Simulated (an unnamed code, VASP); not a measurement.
## Two plane-wave programs on Be3H2

```
CELL_PARAMETERS angstrom
3.69014 0.00000 0.00000
-1.84507 3.19575 0.00000
0.00000 0.00000 4.46773
ATOMIC_POSITIONS crystal
Be 0.33395 0.33395 0.00000
Be 0.66605 0.00000 0.00000
Be 0.00000 0.66605 0.00000
H 0.33333 0.66667 0.20567
H 0.66667 0.33333 0.79433
```

Change from the starting cell: species swapped into the Pr2O3 type (P321, No. 150).

Alike in both runs: functional PBE; k mesh 6 × 6 × 4; occupations gaussian, width 0.1 eV; no spin polarisation.

The unnamed code relaxed the structure, and its values are those at the end. VASP's run is a single point on that final structure, the one shown.

|  | VASP | unnamed code |
| --- | --- | --- |
| version | VASP 6.6.1 | unnamed code |
| potentials or method | VASP PAW PBE potentials, release 64 (Be, H), cutoff 600 eV | scalar-relativistic, plane waves, PAW |
| valence electrons in the cell | 8 | 8 |

```tsv
	VASP	unnamed code	unnamed code less VASP
gap on the k mesh at the Fermi level (eV)	none	none	-
pressure (GPa)	0.1	0.0	-0.06
rms of the force components (eV/Å)	0.004	0.001	-0.0024
```

A gap of «none» marks a metal or a gap that the smearing closes.

Time and hardware:

|  | unnamed code | VASP |
| --- | --- | --- |
| wall time | 15 s | not given |
| run on | 1 thread | 1 core |
| processor | Arm Neoverse V2 | Intel Xeon Platinum 8259CL (Skylake/Cascade Lake) |
| launch command | `dft run input.yaml --threads 1 --pin off --max-ram 2048MiB --backend cpu --events-out ev --progress --plain --runs-dir out` | `mpirun -np 1 vasp_std > vasp.out` |

Each time is that of a single run on a host shared with other jobs, which can slow it. The unnamed code's time covers its whole relaxation, of 12 steps. The unnamed code was a development build. These times show the scale of the cost.
